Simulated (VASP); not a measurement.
A run of VASP 6.6.1 is set up as follows.

INCAR

```
PREC     = Accurate       # precision mode
ENCUT    = 500            # plane-wave cutoff, eV
EDIFF    = 1E-6           # SCF threshold, eV
ISMEAR   = -1             # smearing method
SIGMA    = 0.05           # smearing width, eV
LREAL    = False          # projectors in reciprocal space
LASPH    = True           # aspherical terms in the spheres
NELM     = 120            # most SCF steps
ALGO     = Normal         # electronic algorithm
ISIF     = 2              # what is computed and relaxed
LWAVE    = False          # write WAVECAR
LCHARG   = False          # write CHGCAR
GGA      = RE             # functional
IVDW     = 13             # dispersion correction
NBANDS   = 17             # bands
GGA_COMPAT= False
```

KPOINTS

```
Automatic mesh
0
Gamma
  7 7 7
```

The input POSCAR:

```
TlBr
1.0
    4.1393509532      0.0000000000      0.0000000000
    0.0000000000      4.1393509532      0.0000000000
    0.0000000000      0.0000000000      4.1393509532
Tl Br
1 1
Direct
    0.0000000000      0.0000000000      0.0000000000
    0.5000000000      0.5000000000      0.5000000000
```

Potentials or basis: VASP PAW PBE potentials, release 64 (Tl_d, Br).

Launch:

```sh
$ cat potpaw_PBE.64/Tl_d/POTCAR potpaw_PBE.64/Br/POTCAR > POTCAR
$ mpirun -np 1 vasp_std > vasp.out
```

(1) Predict the dispersion energy per atom.

(2) What does it give for the band gap on the k mesh?

(3) Estimate the pressure.

## Answers

(1) -0.613 eV.

(2) 2.56 eV.

(3) 0.0 GPa.

Caveat: the PAW data sets were made with another functional, which shifts forces and pressure a little; spin-orbit coupling is left out, which moves the levels of the heavy elements; an odd mesh through Γ misses points on the zone boundary, where band edges can lie.

The revPBE+D4 single point behind this (2 atoms in its input) needed 28 s of wall time on one MPI rank of Intel Xeon 8259CL. The host was shared, so the time is rough.
